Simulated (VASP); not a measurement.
Wanted: the native input for a VASP 6.6.1 run.

* Task: single point
* Functional: r2SCAN
* Potentials or basis: VASP PAW PBE potentials, release 64 (Te, Pb_d)
* Cutoff: 550 eV
* k mesh: 5 × 5 × 5
* Occupations: gaussian, width 0.01 eV
* Spin: no spin polarisation
* Dipole correction: no
* Further INCAR settings: ALGO = Normal; EDIFF = 1e-06; NBANDS = 17

The system is TePb.

```xyz
2
Lattice="0.0000 3.2688 3.2688 3.2688 0.0000 3.2688 3.2688 3.2688 0.0000" Properties=species:S:1:pos:R:3 pbc="T T T"
Te    3.2688    3.2688    3.2688
Pb    0.0000    0.0000    0.0000
```

The input as run:

POSCAR

```
TePb
1.0
    0.0000000000      3.2687921620      3.2687921620
    3.2687921620      0.0000000000      3.2687921620
    3.2687921620      3.2687921620      0.0000000000
Te Pb
1 1
Direct
    0.5000000000      0.5000000000      0.5000000000
    0.0000000000      0.0000000000      0.0000000000
```

INCAR.step1

```
ALGO = Normal
EDIFF = 1E-5
ENCUT = 550
GGA = PE
GGA_COMPAT = F
ISMEAR = 0
LASPH = T
LCHARG = F
LREAL = F
LWAVE = T
NBANDS = 17
NELM = 120
PREC = Accurate
SIGMA = 0.01
```

INCAR.step2

```
ALGO = Normal
EDIFF = 1E-6
ENCUT = 550
GGA_COMPAT = F
ISIF = 2
ISMEAR = 0
ISTART = 1
LASPH = T
LCHARG = F
LMIXTAU = T
LREAL = F
LWAVE = F
METAGGA = R2SCAN
NBANDS = 17
NELM = 120
PREC = Accurate
SIGMA = 0.01
```

KPOINTS

```
k-points
0
Gamma
  5 5 5
```

Potentials or basis: VASP PAW PBE potentials, release 64 (Te, Pb_d).

Run with:

```console
$ cat potpaw_PBE.64/Te/POTCAR potpaw_PBE.64/Pb_d/POTCAR > POTCAR
$ cp INCAR.step1 INCAR
$ mpirun -np 1 vasp_std > vasp.out
$ cp INCAR.step2 INCAR
$ mpirun -np 1 vasp_std > vasp.out
```

Results of the run:

```yaml
Pressure: 0.0 GPa
```

Caveat: the PAW data sets were made with another functional, which shifts forces and pressure a little.

Run time: 50 s on 1 thread of Intel Xeon 8481C (shared host), peak memory 0.22 GiB.
